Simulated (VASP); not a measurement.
Write the native input for VASP 6.6.1 that does the following.

* Task: single point
* Functional: PBE
* Potentials or basis: VASP PAW PBE potentials, release 64 (C, W_sv)
* Cutoff: 520 eV
* k mesh: 12 × 12 × 1
* Occupations: gaussian, width 0.1 eV
* Spin: no spin polarisation
* Dipole correction: yes
* Further INCAR settings: ALGO = Normal; EDIFF = 1e-06; NBANDS = 46

The structure of WC lies in POSCAR:

```
WC
1.0
    2.8470769657      0.0000000000      0.0000000000
    0.0000000000      2.9217712149      0.0000000000
    0.0000000000      0.0000000000     23.4344269872
C W
4 4
Direct
    0.5000000000      0.0000000000      0.3285690096
    0.5000000000      0.5000000000      0.4278691270
    0.5000000000      0.0000000000      0.5350862514
    0.5000000000      0.5000000000      0.6434238511
    0.0000000000      0.5000000000      0.3543037909
    0.0000000000      0.0000000000      0.4630711511
    0.0000000000      0.5000000000      0.5710718985
    0.0000000000      0.0000000000      0.6766049205
```

The input as run:

INCAR

```
  ALGO = Normal
  DIPOL = 0.5 0.5 0.500
  EDIFF = 1E-6
  ENCUT = 520
  GGA = PE
  IDIPOL = 3
  ISIF = 2
  ISMEAR = 0
  LASPH = T
  LCHARG = F
  LDIPOL = T
  LREAL = F
  LWAVE = F
  NBANDS = 46
  NELM = 80
  PREC = Accurate
  SIGMA = 0.1
```

KPOINTS

```
k-points
0
Gamma
  12 12 1
```

Potentials or basis: VASP PAW PBE potentials, release 64 (C, W_sv).

Command:

```sh
$ cat potpaw_PBE.64/C/POTCAR potpaw_PBE.64/W_sv/POTCAR > POTCAR
$ mpirun -np 1 vasp_std > vasp.out
```

It gave:

```
Largest force          : 0.050 eV/Å
Band gap on the k mesh : zero (bands 36 and 37 overlap by 1.97 eV)
```

Caveat: spin-orbit coupling is left out, which moves the levels of the heavy elements.

It took 32 min on 1 thread of Intel Xeon 8259CL (shared host), peak memory 0.49 GiB.
